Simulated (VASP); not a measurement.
Write the native input for VASP 6.6.1 that does the following.

```yaml
Task: single point
Functional: r2SCAN
Potentials_or_basis: VASP PAW PBE potentials, release 64 (Ge_d, S)
Cutoff: 550 eV
k_mesh: 4 × 8 × 6
Occupations: gaussian, width 0.02 eV
Spin: no spin polarisation
Dipole_correction: no
Further_INCAR_settings: ALGO = Normal; EDIFF = 1e-06; NBANDS = 50
```

The system is GeS.

```
CELL_PARAMETERS angstrom
10.50960 0.00000 0.00000
0.00000 3.59899 0.00000
0.00000 0.00000 4.39347
ATOMIC_POSITIONS crystal
Ge 0.12360 0.25000 0.12885
Ge 0.37640 0.75000 0.62885
Ge 0.62360 0.25000 0.37115
Ge 0.87640 0.75000 0.87115
S 0.84804 0.25000 0.50989
S 0.65196 0.75000 0.00989
S 0.34804 0.25000 0.99011
S 0.15196 0.75000 0.49011
```

One way to write it, as run:

POSCAR

```
GeS
1.0
   10.5096001674      0.0000000000      0.0000000000
    0.0000000000      3.5989944087      0.0000000000
    0.0000000000      0.0000000000      4.3934707688
Ge S
4 4
Direct
    0.1235981785      0.2500000000      0.1288459727
    0.3764018215      0.7500000000      0.6288459727
    0.6235981785      0.2500000000      0.3711540273
    0.8764018215      0.7500000000      0.8711540273
    0.8480361290      0.2500000000      0.5098856789
    0.6519638710      0.7500000000      0.0098856789
    0.3480361290      0.2500000000      0.9901143211
    0.1519638710      0.7500000000      0.4901143211
```

INCAR.step1

```
SYSTEM = GeS
PREC = Accurate ; ENCUT = 550
ISMEAR = 0 ; SIGMA = 0.02
LREAL = .FALSE. ; LASPH = .TRUE.
NELM = 120 ; NBANDS = 50
GGA = PE ; ALGO = Normal
EDIFF = 1E-5 ; LWAVE = .TRUE.
LCHARG = .FALSE. ; GGA_COMPAT = .FALSE.
```

INCAR.step2

```
SYSTEM = GeS
PREC = Accurate ; ENCUT = 550
EDIFF = 1E-6 ; ISMEAR = 0
SIGMA = 0.02 ; LREAL = .FALSE.
LASPH = .TRUE. ; NELM = 120
ALGO = Normal ; ISIF = 2
LWAVE = .FALSE. ; LCHARG = .TRUE.
METAGGA = R2SCAN ; LMIXTAU = .TRUE.
LELF = .TRUE. ; LVHAR = .TRUE.
NBANDS = 50 ; ISTART = 1
GGA_COMPAT = .FALSE.
```

KPOINTS

```
regular mesh
0
G
  4 8 6
  0 0 0
```

Potentials or basis: VASP PAW PBE potentials, release 64 (Ge_d, S).

The run is started by

```sh
$ cat potpaw_PBE.64/Ge_d/POTCAR potpaw_PBE.64/S/POTCAR > POTCAR
$ cp INCAR.step1 INCAR
$ mpirun -np 1 vasp_std > vasp.out
$ cp INCAR.step2 INCAR
$ mpirun -np 1 vasp_std > vasp.out
```

It gave:

```
Pressure               : 1.4 GPa
Largest force          : 0.009 eV/Å
Band gap on the k mesh : 1.28 eV
```

Caveat: the PAW data sets were made with another functional, which shifts forces and pressure a little.

Wall time 45 min on 1 thread of AMD EPYC 9755 128-Core Processor (shared host), peak memory 0.53 GiB.
